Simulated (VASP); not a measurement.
A run of VASP 6.6.1:

Contents of INCAR:

```
PREC = Accurate ; ENCUT = 520
EDIFF = 1E-6 ; ISMEAR = 0
SIGMA = 0.05 ; LREAL = False
LASPH = True ; NELM = 100
ALGO = Fast ; ISIF = 2
LWAVE = False ; LCHARG = False
GGA = PS ; NBANDS = 24
```

KPOINTS

```
Automatic mesh
0
Gamma
  10 10 10
```

POSCAR

```
LaAl3Cu
1.0
   -2.1301956469      2.1301956469      5.2860214699
    2.1301956469     -2.1301956469      5.2860214699
    2.1301956469      2.1301956469     -5.2860214699
Al Cu La
3 1 1
Direct
    0.4045253816      0.4045253816      0.0000000000
    0.2461599789      0.7461599789      0.5000000000
    0.7461599789      0.2461599789      0.5000000000
    0.6314175649      0.6314175649      0.0000000000
    0.9957380957      0.9957380957      0.0000000000
```

Potentials or basis: VASP PAW PBE potentials, release 64 (Al, Cu, La).

Run with:

```sh
$ cat potpaw_PBE.64/Al/POTCAR potpaw_PBE.64/Cu/POTCAR potpaw_PBE.64/La/POTCAR > POTCAR
$ mpirun -np 1 vasp_std > vasp.out
```

Hardware: 1 thread of Intel(R) Xeon(R) 6975P-C (Granite Rapids) (shared host).

**Question.** Estimate the wall time of this run.

**Answer.** Wall time 17 min on 1 thread of Intel(R) Xeon(R) 6975P-C (Granite Rapids) (shared host), peak memory 0.56 GiB. Counts: scf iterations 45, k points 102.
